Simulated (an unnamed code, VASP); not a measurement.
# Two plane-wave programs on InGa2N3

```
CELL_PARAMETERS angstrom
3.42883 0.00000 0.00000
-1.71441 2.96945 0.00000
0.00000 0.00000 8.39298
ATOMIC_POSITIONS crystal
In 0.00000 0.00000 0.00000
Ga 0.33333 0.66667 0.65599
Ga 0.66667 0.33333 0.34401
N 0.33333 0.66667 0.16590
N 0.66667 0.33333 0.83410
N 0.00000 0.00000 0.50000
```

Change from the starting cell: species swapped into the CaSm2S3 type (P-3m1, No. 164).

Alike in both runs: task relaxation of cell and atoms; functional PBE; k mesh 6 × 6 × 2; occupations gaussian, width 0.1 eV; no spin polarisation.

```csv
,VASP,unnamed code
version,VASP 6.6.1,unnamed code
potentials or method,"VASP PAW PBE potentials, release 64 (In_d, Ga_d, N), cutoff 600 eV","scalar-relativistic, plane waves, PAW"
valence electrons in the cell,54,54
```

```tsv
	VASP	unnamed code	unnamed code less VASP
gap on the k mesh at the Fermi level, each at its own relaxed structure (eV)	0.32	0.33	+0.017
relaxed volume (Å³/atom)	10.83	10.81	-0.021
relaxed cell length with the largest relative difference (Å)	3.124	3.122	-0.0022
```

Noted on VASP's run: the volume moved by over 15 %.

Time and hardware:

- unnamed code: 48 s of wall time on 1 thread of an Intel Xeon at 2.5 GHz (Skylake/Cascade Lake), started by `dft run input.yaml --threads 1 --pin off --max-ram 2560MiB --backend cpu --events-out ev --progress --plain --runs-dir out`.

Each run was timed once on a host shared with other jobs, which can slow it. The unnamed code's time covers its whole relaxation, of 9 steps. The unnamed code was a development build.
